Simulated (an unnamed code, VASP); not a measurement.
# AlGaN2 in VASP and in the unnamed code

```xyz
4
Lattice="3.0081 0.0000 0.0000 0.0000 3.0081 0.0000 0.0000 0.0000 5.0779" Properties=species:S:1:pos:R:3 pbc="T T T"
Al    1.5040    1.5040    2.5390
Ga    0.0000    0.0000    0.0000
N     1.5040    0.0000    3.7669
N     0.0000    1.5040    1.3111
```

Alike in both runs: functional LDA; k mesh 8 × 8 × 6; occupations gaussian, width 0.05 eV; no spin polarisation.

The unnamed code relaxed the structure, and its values are those at the end. VASP's run is a single point on that final structure, the one shown.

|  | VASP | unnamed code |
| --- | --- | --- |
| version | VASP 6.6.1 | unnamed code |
| potentials or method | VASP PAW LDA potentials, release 64 (Al, Ga_d, N), cutoff 520 eV | scalar-relativistic, plane waves, PAW |
| valence electrons in the cell | 26 | 26 |

The unnamed code gave:

```
gap on the k mesh at the Fermi level (eV) : 1.88
least direct gap on the mesh (eV)         : 1.90
pressure (GPa)                            : -14.9
rms of the force components (eV/Å)        : 0.000
```

Problem. Estimate VASP's values.

Solution. gap on the k mesh at the Fermi level (eV): 1.89; least direct gap on the mesh (eV): 1.91; pressure (GPa): -14.3; rms of the force components (eV/Å): 0.013.

LDA's correlation is that of Perdew and Zunger in VASP and of Perdew and Wang (1992) in the unnamed code. The unnamed code's warnings: stress scf threshold loose.

Run times:

|  | VASP | unnamed code |
| --- | --- | --- |
| wall time | not given | 15 s |
| run on | 1 core | 1 thread |
| processor | Intel Xeon 6975P-C | AMD EPYC 7R43 (Zen 3) |
| launch command | `mpirun -np 1 vasp_std > vasp.out` | `dft run input.yaml --threads 1 --pin off --max-ram 2048MiB --backend cpu --events-out ev --progress --plain --runs-dir out` |

Each time is that of a single run on a host shared with other jobs, which can slow it. The unnamed code's time covers its whole relaxation, of 4 steps. The unnamed code was a development build.
